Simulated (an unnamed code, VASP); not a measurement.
# Two plane-wave programs on Co2W

```
CELL_PARAMETERS angstrom
4.56023 0.00000 0.00000
-2.28012 3.94928 0.00000
0.00000 0.00000 4.12473
ATOMIC_POSITIONS crystal
Co 0.00000 0.00000 0.00000
Co 0.00000 0.32933 0.50000
Co 0.67067 0.67067 0.50000
Co 0.32933 0.00000 0.50000
W 0.66667 0.33333 0.00000
W 0.33333 0.66667 0.00000
```

Alike in both runs: functional PBE; k mesh 12 × 12 × 10; occupations gaussian, width 0.1 eV; no spin polarisation.

The unnamed code relaxed the structure, and its values are those at the end. VASP's run is a single point on that final structure, the one shown.

```csv
,VASP,unnamed code
version,VASP 6.6.1,unnamed code
potentials or method,"VASP PAW PBE potentials, release 64 (Co_sv, W_sv)","scalar-relativistic, plane waves, PAW"
plane-wave cutoff (eV),690,420
valence electrons in the cell,96,96
```

VASP gave:

| Item | Value |
| --- | --- |
| gap on the k mesh at the Fermi level (eV) | none |
| pressure (GPa) | -0.3 |
| rms of the force components (eV/Å) | 0.006 |

Q: Which values does the unnamed code return?

A: gap on the k mesh at the Fermi level (eV): none; pressure (GPa): 0.0; rms of the force components (eV/Å): 0.000.

A gap of «none» marks a metal or a gap that the smearing closes. With one functional, cell and mesh, what is left measures potentials, basis and numerics.

Neither program's run includes spin-orbit coupling.

Run times:

- unnamed code: 78 s of wall time on 4 threads of an Arm Neoverse V1, started by `dft run input.yaml --threads 4 --pin off --max-ram 8192MiB --backend cpu --events-out ev --progress --plain --runs-dir out`.

Each time is that of a single run on a shared host, so it is rough. The unnamed code's time covers its whole relaxation, of 5 steps. The unnamed code was a development build. These times show the scale of the cost.
